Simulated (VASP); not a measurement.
# HfSiO4 (P4/mmm) in VASP: further runs

Runs on HfSiO4. Level: PBE. Tasks: single point, relaxation of cell and atoms.

All numbers are computed with VASP 6.6.1; they aren't measurements. Logs are shortened: lines on timing, memory, paths and dates and some standing lists are left out, and cuts for length are marked.

## (1) The cell of the first run

The structure is tetragonal, space group P4/mmm (No. 123). The conventional cell has a = 3.437 Å, b = 3.437 Å, c = 4.918 Å, α = 90.00°, β = 90.00°, γ = 90.00°. Within 2.9 Å of Hf (site symmetry 4/mmm) lie 8 O at 2.16 Å. Within 2.7 Å of Si (site symmetry 4/mmm) lie 8 O at 2.06 Å. Within 2.7 Å of O (site symmetry 2mm) lie 2 Si at 2.06 Å and 2 Hf at 2.16 Å and 6 O at 2.28 to 2.63 Å.

## (2) Single point, PBE

INCAR reads:

```
  PREC = Accurate
  ENCUT = 600
  EDIFF = 1E-6
  ISMEAR = 0
  SIGMA = 0.1
  LREAL = F
  LASPH = T
  NELM = 120
  ALGO = Normal
  ISIF = 2
  LWAVE = F
  LCHARG = F
  GGA = PE
  NBANDS = 28
  GGA_COMPAT = F
```

KPOINTS reads:

```
regular mesh
0
Gamma
  12 12 8
```

POSCAR reads:

```
HfSiO4
1.0
    3.4370429825      0.0000000000      0.0000000000
    0.0000000000      3.4370429825      0.0000000000
    0.0000000000      0.0000000000      4.9175158598
Hf Si O
1 1 4
Direct
    0.0000000000      0.0000000000      0.0000000000
    0.5000000000      0.5000000000      0.5000000000
    0.5000000000      0.0000000000      0.2677156414
    0.0000000000      0.5000000000      0.7322843586
    0.5000000000      0.0000000000      0.7322843586
    0.0000000000      0.5000000000      0.2677156414
```

Potentials or basis: VASP PAW PBE potentials, release 64 (Hf_pv, Si, O).

Run with:

```console
cat potpaw_PBE.64/Hf_pv/POTCAR potpaw_PBE.64/Si/POTCAR potpaw_PBE.64/O/POTCAR > POTCAR
mpirun -np 1 vasp_std > vasp.out
```

OUTCAR:

```text
PREC = Accurate
   ENCUT = 600
   EDIFF = 1E-6
   ISMEAR = 0
   LREAL = F
   LASPH = T
   NELM = 120
   ISIF = 2
   GGA = PE

 ion  position               nearest neighbor table
   1  0.000  0.000  0.000-   3 2.16   4 2.16   5 2.16   6 2.16   4 2.16   6 2.16   3 2.16   5 2.16
                             2 3.46   2 3.46   2 3.46   2 3.46   2 3.46   2 3.46   2 3.46   2 3.46
   2  0.500  0.500  0.500-   3 2.06   4 2.06   5 2.06   6 2.06   3 2.06   5 2.06   4 2.06   6 2.06
                             1 3.46   1 3.46   1 3.46   1 3.46   1 3.46   1 3.46   1 3.46   1 3.46
   3  0.500  0.000  0.268-   2 2.06   2 2.06   1 2.16   1 2.16
   4  0.000  0.500  0.732-   2 2.06   2 2.06   1 2.16   1 2.16
   5  0.500  0.000  0.732-   2 2.06   2 2.06   1 2.16   1 2.16
   6  0.000  0.500  0.268-   2 2.06   2 2.06   1 2.16   1 2.16

  LATTYP: Found a simple tetragonal cell.
 ALAT       =     3.4370429825
 C/A-ratio  =     1.4307402860

  Lattice vectors:

 A1 = (   3.4370429825,   0.0000000000,   0.0000000000)
 A2 = (   0.0000000000,   3.4370429825,   0.0000000000)
 A3 = (   0.0000000000,   0.0000000000,   4.9175158598)

Analysis of symmetry for initial positions (statically):
=====================================================================
 Subroutine PRICEL returns:
 Original cell was already a primitive cell.

 Routine SETGRP: Setting up the symmetry group for a
 simple tetragonal supercell.

 Subroutine GETGRP returns: Found 16 space group operations
 (whereof 16 operations were pure point group operations)
 out of a pool of 16 trial point group operations.

The static configuration has the point symmetry D_4h.

Analysis of symmetry for dynamics (positions and initial velocities):
=====================================================================
 Subroutine PRICEL returns:
 Original cell was already a primitive cell.

 Routine SETGRP: Setting up the symmetry group for a
 simple tetragonal supercell.

 Subroutine GETGRP returns: Found 16 space group operations
 (whereof 16 operations were pure point group operations)
 out of a pool of 16 trial point group operations.

The dynamic configuration has the point symmetry D_4h.

 Subroutine INISYM returns: Found 16 space group operations
 (whereof 16 operations are pure point group operations),
 and found     1 'primitive' translations

----------------------------------------------------------------------------------------

                                     Primitive cell
[... 102 lines left out ...]
   NSW    =      0    number of steps for IOM
   IBRION =     -1    ionic relax: 0-MD 1-quasi-New 2-CG
   NFREE  =      0    steps in history (QN), initial steepest desc. (CG)
   ISIF   =      2    stress and relaxation
   ISYM   =      2    0-nonsym 1-usesym 2-fastsym
   POTIM  = 0.5000    time-step for ionic-motion
   TEBEG  =    0.0;   TEEND  =   0.0 temperature during run
   PSTRESS=    0.0 pullay stress
   NELECT =      38.0000    total number of electrons
   NUPDOWN=      -1.0000    fix difference up-down
   EMIN   =  10.00;   EMAX   =-10.00  energy-range for DOS
   EFERMI =   0.00;   METHOD = LEGACY
   ISMEAR =     0;   SIGMA  =   0.10  broadening in eV -4-tet -1-fermi 0-gaus
   EFERMI_NEDOS =   21; number of points for ismear=-14 and -15
   IALGO  =     38    algorithm
   IMIX   =      4    mixing-type and parameters
     AMIX     =   0.40;   BMIX     =  1.00
     AMIX_MAG =   1.60;   BMIX_MAG =  1.00
  volume/ion in A,a.u.               =       9.68        65.34
  Fermi-wavevector in a.u.,A,eV,Ry     =   1.421120  2.685528 27.478088  2.019582
  Thomas-Fermi vector in A             =   2.541963
   LORBIT       =      0    0 simple, 1 ext, 2 COOP (PROOUT), +10 PAW based schemes
   GGA     = PE    functional components
   LHFCALC =     F    Hartree Fock is set to
   AEXX    =    0.0000 exact exchange contribution
   IVDW    =     0    specifies the selected vdW correction
   LEPSILON=     F    determine dielectric tensor
   LRPA    =     F    only Hartree local field effects (RPA)
 non-spin polarized calculation
 Gauss-broadening in eV      SIGMA  =   0.10
  energy-cutoff  :      600.00
  volume of cell :       58.09
 maximum number of plane-waves:      1964
 NGX is ok and might be reduce to    28
   NGX = 13   NGY = 13   NGZ = 19

 number of electron      37.9999991 magnetization

 Free energy of the ion-electron system (eV)
  ---------------------------------------------------
  ext. energy  EPLUGINS =         0.00000000
  ---------------------------------------------------
  free energy    TOTEN  =       -49.21615123 eV

  energy without entropy =      -49.21581140  energy(sigma->0) =      -49.21598132

 E-fermi :   6.1569     XC(G=0): -11.8930

 val. band max:        6.1278032733   @ k =   0.5000   0.5000   0.0000
 cond. band min:       6.1855602904   @ k =   0.5000   0.5000   0.0000
 fundamental gap:      0.0577570171
 Fermi energy:         6.1569325042

 k-point     1 :       0.0000    0.0000    0.0000
  band No.  band energies     occupation
      1     -24.0020      2.00000
      2     -23.8774      2.00000
      3     -23.8774      2.00000
      4     -14.1901      2.00000
      5     -11.7391      2.00000
      6     -11.2184      2.00000
[... 733 lines left out ...]
     27      15.7147      0.00000
     28      16.0309      0.00000

 [... further k-points ...]

------------------------ aborting loop because EDIFF is reached ----------------------------------------

  FORCE on cell =-STRESS in cart. coord.  units (eV):
  Direction    XX          YY          ZZ          XY          YZ          ZX
  --------------------------------------------------------------------------------------
  -------------------------------------------------------------------------------------
  Total       -0.7732242     -0.7732242     -0.9589003      0.0000000      0.0000000     -0.0000000
  in kB      -21.3255551    -21.3255551    -26.4465073      0.0000000      0.0000000     -0.0000000
  external PRESSURE =     -23.0325392 kB  Pullay stress =       0.0000000 kB

 VOLUME and BASIS-vectors are now :
 -----------------------------------------------------------------------------
  energy-cutoff  :      600.00
  volume of cell :       58.09
      direct lattice vectors                 reciprocal lattice vectors
     3.437042982  0.000000000  0.000000000     0.290947773  0.000000000  0.000000000
     0.000000000  3.437042982  0.000000000     0.000000000  0.290947773  0.000000000
     0.000000000  0.000000000  4.917515860     0.000000000  0.000000000  0.203354708

 POSITION                                       TOTAL-FORCE (eV/Angst)
 -----------------------------------------------------------------------------------
      0.00000      0.00000      0.00000        -0.000000      0.000000      0.000000
      1.71852      1.71852      2.45876        -0.000000      0.000000      0.000000
      1.71852      0.00000      1.31650        -0.000000     -0.000000     -0.155210
      0.00000      1.71852      3.60102         0.000000      0.000000      0.155210
      1.71852      0.00000      3.60102        -0.000000     -0.000000      0.155210
      0.00000      1.71852      1.31650         0.000000      0.000000     -0.155210
 -----------------------------------------------------------------------------------
    total drift:                                0.000000     -0.000000      0.000000

  FREE ENERGIE OF THE ION-ELECTRON SYSTEM (eV)
  ---------------------------------------------------
  free  energy   TOTEN  =       -49.2161512338 eV

  energy  without entropy=      -49.2158114000  energy(sigma->0) =      -49.21598132
```

OSZICAR:

```text
N       E                     dE             d eps       ncg     rms          rms(c)
DAV:   1     0.206732546531E+03    0.20673E+03   -0.22951E+04  7840   0.150E+03
DAV:   2    -0.455138201149E+02   -0.25225E+03   -0.24370E+03  9680   0.335E+02
DAV:   3    -0.573432347984E+02   -0.11829E+02   -0.11768E+02  9708   0.665E+01
DAV:   4    -0.574370631273E+02   -0.93828E-01   -0.93745E-01 10220   0.658E+00
DAV:   5    -0.574378985238E+02   -0.83540E-03   -0.83527E-03  9560   0.586E-01    0.557E+01
DAV:   6    -0.493211420933E+02    0.81168E+01   -0.27771E+01  8828   0.324E+01    0.464E+01
DAV:   7    -0.492399514895E+02    0.81191E-01   -0.10699E+00  9724   0.677E+00    0.293E+01
DAV:   8    -0.492308809760E+02    0.90705E-02   -0.21297E-01  9852   0.364E+00    0.687E+00
DAV:   9    -0.492158089293E+02    0.15072E-01   -0.47638E-02  9116   0.150E+00    0.190E+00
DAV:  10    -0.492160435860E+02   -0.23466E-03   -0.21756E-03  9832   0.336E-01    0.864E-02
DAV:  11    -0.492160826849E+02   -0.39099E-04   -0.15614E-04  9588   0.783E-02    0.881E-02
DAV:  12    -0.492161467787E+02   -0.64094E-04   -0.63918E-05  9488   0.456E-02    0.105E-01
DAV:  13    -0.492161509854E+02   -0.42066E-05   -0.10559E-05  9992   0.226E-02    0.290E-02
DAV:  14    -0.492161512338E+02   -0.24843E-06   -0.14028E-06  8496   0.736E-03
   1 F= -.49216151E+02 E0= -.49215981E+02  d E =-.339834E-03
```

stdout:

```text
POSCAR found type information on POSCAR HfSiO
 POSCAR found :  3 types and       6 ions
 scaLAPACK will be used
 LDA part: xc-table for (Slater+PW92), standard interpolation
 POSCAR, INCAR and KPOINTS ok, starting setup
 FFT: planning ... GRIDC
 FFT: planning ... GRID_SOFT
 FFT: planning ... GRID
 WAVECAR not read
 entering main loop
```

Wall time 4.3 min (1 thread of Oxide Virtual Turin-like, shared host); peak memory 0.32 GiB.

Results:

```
Free energy            : -49.2162 eV
Pressure               : -2.3 GPa
Largest force          : 0.155 eV/Å
Band gap on the k mesh : zero (bands 19 and 20 overlap by 0.03 eV)
```

Forces on the atoms (eV/Å):
```
Hf   0.000  0.000  0.000
Si   0.000  0.000  0.000
O    0.000  0.000 -0.155
O    0.000  0.000  0.155
O    0.000  0.000  0.155
O    0.000  0.000 -0.155
```

Stress tensor (GPa, compression positive):
```
-2.13  0.00  0.00
 0.00 -2.13  0.00
 0.00  0.00 -2.64
```

Levels at points of the mesh, in eV from the Fermi level:
```csv
k point,band 16,band 17,band 18,band 19,band 20,band 21,band 22,band 23
"(0.00, 0.00, 0.00)",-1.20,-1.13,-1.13,-0.14,-0.06,4.36,4.45,5.44
"(0.50, 0.00, 0.00)",-2.85,-2.15,-1.55,-0.58,3.91,4.12,4.37,5.76
"(0.50, 0.50, 0.00)",-1.46,-0.97,-0.12,-0.03,0.03,5.29,6.87,7.83
"(0.00, 0.00, 0.50)",-1.96,-1.96,-0.62,-0.62,1.74,3.08,4.50,5.67
"(0.50, 0.00, 0.50)",-3.09,-2.55,-2.29,-2.05,4.50,4.72,4.80,7.82
"(0.50, 0.50, 0.50)",-1.28,-0.83,-0.35,-0.27,2.96,3.91,5.52,6.94
```

Caveat: spin-orbit coupling is left out, which moves the levels of the heavy elements.

## (3) Relaxation of cell and atoms, PBE

INCAR reads:

```
SYSTEM = HfSiO4
  ALGO = Normal
  EDIFF = 1E-7
  EDIFFG = -0.01
  ENCUT = 600
  GGA = PE
  GGA_COMPAT = .False.
  IBRION = 2
  ISIF = 3
  ISMEAR = 0
  LASPH = .True.
  LCHARG = .False.
  LREAL = .False.
  LWAVE = .False.
  NELM = 120
  NELMIN = 4
  NSW = 100
  PREC = Accurate
  SIGMA = 0.1
```

KPOINTS reads:

```
k-points
0
Gamma
  12 12 8
  0 0 0
```

POSCAR reads:

```
HfSiO4
1.0
    3.4368450437      0.0000000000      0.0000000000
    0.0000000000      3.4368450437      0.0000000000
    0.0000000000      0.0000000000      4.9183295996
Hf Si O
1 1 4
Direct
    0.0000000000      0.0000000000      0.0000000000
    0.5000000000      0.5000000000      0.5000000000
    0.5000000000      0.0000000000      0.2677081219
    0.0000000000      0.5000000000      0.7322918781
    0.5000000000      0.0000000000      0.7322918781
    0.0000000000      0.5000000000      0.2677081219
```

Potentials or basis: VASP PAW PBE potentials, release 64 (Hf_pv, Si, O).

Run with:

```console
cat potpaw_PBE.64/Hf_pv/POTCAR potpaw_PBE.64/Si/POTCAR potpaw_PBE.64/O/POTCAR > POTCAR
mpirun -np 1 vasp_std > vasp.out
```

It took 10 min on 1 thread of Oxide Virtual Turin-like, shared host; peak memory 0.31 GiB.

Results (log left out):

```
Free energy                           : -49.2212 eV
Relaxed volume                        : 9.60 Å³/atom
Relaxed cell                          : a = 3.429 Å, b = 3.429 Å, c = 4.898 Å, α = 90.00°, β = 90.00°, γ = 90.00°
Space group after relaxing (to 0.1 Å) : P4/mmm (No. 123)
Energy gained by relaxing             : 0.8 meV/atom
Ionic steps                           : 4
Pressure after relaxing               : 0.0 GPa
Largest force after relaxing          : 0.003 eV/Å
Band gap on the k mesh                : 0.02 eV (least direct gap 0.07 eV)
```

Forces in eV/Å, atoms in the order of the input:
```
Hf   0.000  0.000  0.000
Si   0.000  0.000  0.000
O    0.000  0.000 -0.003
O    0.000  0.000  0.003
O    0.000  0.000  0.003
O    0.000  0.000 -0.003
```

Stress tensor (GPa, compression positive):
```
-0.06  0.00  0.00
 0.00 -0.06  0.00
 0.00  0.00  0.11
```

Step by step:
```tsv
step	energy change (eV)	largest force (eV/Å)	pressure (GPa)	volume (Å³)
1	0.0000	0.1525	-2.31	58.09
2	0.0023	0.1551	3.12	56.93
3	-0.0050	0.0167	0.09	57.56
4	-0.0051	0.0033	0.00	57.59
```

Final structure:
```
Hf Si O
1.0
     3.42918    0.00000    0.00000
     0.00000    3.42918    0.00000
     0.00000    0.00000    4.89772
Hf Si O
1 1 4
Direct
  0.00000 0.00000 0.00000
  0.50000 0.50000 0.50000
  0.50000 0.00000 0.26688
  0.00000 0.50000 0.73312
  0.50000 0.00000 0.73312
  0.00000 0.50000 0.26688
```

Levels at points of the mesh, in eV from the valence-band top:
| k point | band 15 | band 16 | band 17 | band 18 | band 19 | band 20 | band 21 | band 22 | band 23 |
| --- | --- | --- | --- | --- | --- | --- | --- | --- | --- |
| (0.00, 0.00, 0.00) | -1.17 | -1.17 | -1.10 | -1.10 | -0.09 | 0.02 | 4.46 | 4.53 | 5.52 |
| (0.50, 0.00, 0.00) | -3.07 | -2.82 | -2.12 | -1.50 | -0.53 | 4.00 | 4.19 | 4.46 | 5.88 |
| (0.50, 0.50, 0.00) | -1.41 | -1.41 | -0.93 | -0.08 | 0.00 | 0.07 | 5.36 | 7.00 | 7.97 |
| (0.00, 0.00, 0.50) | -3.00 | -1.94 | -1.94 | -0.58 | -0.58 | 1.83 | 3.16 | 4.58 | 5.77 |
| (0.50, 0.00, 0.50) | -3.88 | -3.07 | -2.51 | -2.27 | -2.02 | 4.59 | 4.83 | 4.89 | 7.92 |
| (0.50, 0.50, 0.50) | -2.08 | -1.28 | -0.79 | -0.32 | -0.24 | 3.05 | 3.98 | 5.61 | 7.07 |

Caveat: the smearing spreads over this small gap; semilocal functionals underestimate gaps, and a narrow one can read as zero; spin-orbit coupling is left out, which moves the levels of the heavy elements.

The gap in the log of VASP goes by the Fermi energy; the results here count the filled bands.